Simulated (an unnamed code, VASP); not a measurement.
SiC: VASP beside the unnamed code

```xyz
8
Lattice="5.1035 0.0000 0.0000 0.0000 3.1176 0.0000 0.0000 0.0000 5.2404" Properties=species:S:1:pos:R:3 pbc="T T T"
Si    4.1903    2.3382    2.1461
Si    3.4649    0.7794    4.7663
Si    1.6386    2.3382    0.4741
Si    0.9132    0.7794    3.0942
C     4.1903    0.7794    3.0942
C     3.4649    2.3382    0.4741
C     1.6386    0.7794    4.7663
C     0.9132    2.3382    2.1461
```

Alike in both runs: task relaxation of cell and atoms; functional PBE; k mesh 4 × 6 × 4; occupations gaussian, width 0.1 eV; no spin polarisation.

|  | VASP | unnamed code |
| --- | --- | --- |
| version | VASP 6.6.1 | unnamed code |
| potentials or method | VASP PAW PBE potentials, release 64 (Si, C), cutoff 600 eV | scalar-relativistic, plane waves, PAW |
| valence electrons in the cell | 32 | 32 |

```csv
,VASP,unnamed code,unnamed code less VASP
"gap on the k mesh at the Fermi level, each at its own relaxed structure (eV)",2.53,2.54,+0.014
relaxed volume (Å³/atom),11.99,11.98,-0.009
relaxed cell length with the largest relative difference (Å),5.884,5.865,-0.0193
```

Noted on VASP's run: the volume moved by over 15 %.

Cost of the runs:

|  | VASP | unnamed code |
| --- | --- | --- |
| wall time | not given | 46 s |
| run on | 1 core | 1 thread |
| processor | Intel Xeon 8259CL | Arm Neoverse V1 |
| launch command | `mpirun -np 1 vasp_std > vasp.out` | `dft run input.yaml --threads 1 --pin off --max-ram 2560MiB --backend cpu --events-out ev --progress --plain --runs-dir out` |

Each run was timed once on a host shared with other jobs, which can slow it. The unnamed code's time covers its whole relaxation, of 9 steps. The unnamed code was a development build. These times show the scale of the cost.
